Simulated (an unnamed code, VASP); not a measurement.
**TaSi14Ni16 in VASP and in the unnamed code**

```
CELL_PARAMETERS angstrom
-5.13841 3.39706 5.59850
5.13841 -3.39706 5.59850
5.13841 3.39706 -5.59850
ATOMIC_POSITIONS crystal
Si 0.16994 0.19735 0.78667
Si 0.16584 0.69847 0.30863
Si 0.66760 0.20257 0.28392
Si 0.32827 0.29913 0.21298
Si 0.83533 0.29784 0.71947
Si 0.83823 0.78682 0.23603
Si 0.33720 0.13687 0.54586
Si 0.32981 0.61920 0.03749
Si 0.83158 0.11820 0.03491
Si 0.82912 0.61721 0.54737
Si 0.17417 0.38799 0.47549
Si 0.17392 0.88098 0.96831
Si 0.66957 0.38570 0.97434
Si 0.66663 0.88425 0.45961
Ta 0.64803 0.75334 0.80979
Ni 0.47520 0.09464 0.87979
Ni 0.46311 0.60069 0.38010
Ni 0.96638 0.09479 0.37513
Ni 0.97169 0.60304 0.89562
Ni 0.02791 0.39918 0.12331
Ni 0.02635 0.89750 0.62348
Ni 0.53837 0.41486 0.63033
Ni 0.53240 0.89790 0.11631
Ni 0.03165 0.40793 0.63613
Ni 0.06166 0.91148 0.16178
Ni 0.52583 0.40720 0.13318
Ni 0.49932 0.92764 0.58565
Ni 0.47220 0.10175 0.36857
Ni 0.46736 0.57811 0.87905
Ni 0.96532 0.08283 0.87139
Ni 0.97040 0.58012 0.38384
```

Alike in both runs: task single point; functional PBEsol; k mesh 3 × 2 × 3; occupations methfessel-paxton of order 1, width 0.1 eV; no spin polarisation.

```csv
,VASP,unnamed code
version,VASP 6.6.1,unnamed code
potentials or method,"VASP PAW PBE potentials, release 64 (Si, Ta_pv, Ni)",plane-wave PAW DFT
plane-wave cutoff (eV),520,420
valence electrons in the cell,227,357
```

The unnamed code gave:

```
rms of the force components (eV/Å) : 0.037
```

Problem. Which values does VASP return?

Solution. rms of the force components (eV/Å): 0.036.

VASP's potentials were made for PBE, not for PBEsol, and the unnamed code warns of the same on its side. The functional is the same, so the differences come from potentials, cutoffs and numerics. VASP's potentials hold 227 valence electrons a cell and the unnamed code's 357, so a difference there can come from the potentials and not from the codes.

The k mesh is coarse, so the values compare programs but aren't converged. Neither program's run includes spin-orbit coupling.

Time and hardware:

|  | VASP | unnamed code |
| --- | --- | --- |
| wall time | not given | 23 s |
| run on | 1 core | 8 threads |
| processor | Intel Xeon 8259CL | Arm Neoverse V2 |
| launch command | `mpirun -np 1 vasp_std > vasp.out` | `dft run input.yaml --threads 8 --pin off --max-ram 19783MiB --backend cpu --events-out ev --progress --plain --runs-dir out` |

Each run was timed once on a host shared with other jobs, which can slow it. A run may also have computed things that aren't shown. The unnamed code was a development build.
